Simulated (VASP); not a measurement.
A run of VASP 6.6.1 is set up as follows.

The input INCAR:

```
PREC     = Accurate       # precision mode
ENCUT    = 500            # plane-wave cutoff, eV
EDIFF    = 1E-6           # SCF threshold, eV
ISMEAR   = 0              # smearing method
SIGMA    = 0.02           # smearing width, eV
LREAL    = F              # projectors in reciprocal space
LASPH    = T              # aspherical terms in the spheres
NELM     = 120            # most SCF steps
ALGO     = Normal         # electronic algorithm
ISIF     = 2              # what is computed and relaxed
LWAVE    = F              # write WAVECAR
LCHARG   = F              # write CHGCAR
GGA      = CA             # functional
NBANDS   = 11             # bands
GGA_COMPAT= F
```

File KPOINTS:

```
regular mesh
0
Gamma
  12 12 12
```

File POSCAR:

```
Si
1.0
    0.0000000000      2.7009244566      2.7009244566
    2.7009244566      0.0000000000      2.7009244566
    2.7009244566      2.7009244566      0.0000000000
Si
2
Direct
    0.0000000000      0.0000000000      0.0000000000
    0.2500000000      0.2500000000      0.2500000000
```

Potentials or basis: VASP PAW LDA potentials, release 64 (Si).

The run is started by

```bash
$ cat potpaw_LDA.64/Si/POTCAR > POTCAR
$ mpirun -np 1 vasp_std > vasp.out
```

What does it give for the band gap on the k mesh?

0.44 eV (least direct gap 2.53 eV).

What does it give for the pressure?

0.1 GPa.

A k mesh can miss the band edges.

Run time: the LDA single point behind this (2 atoms in its input) took 35 s of wall time on one MPI rank of Intel Xeon 8259CL. The host was shared with other jobs.
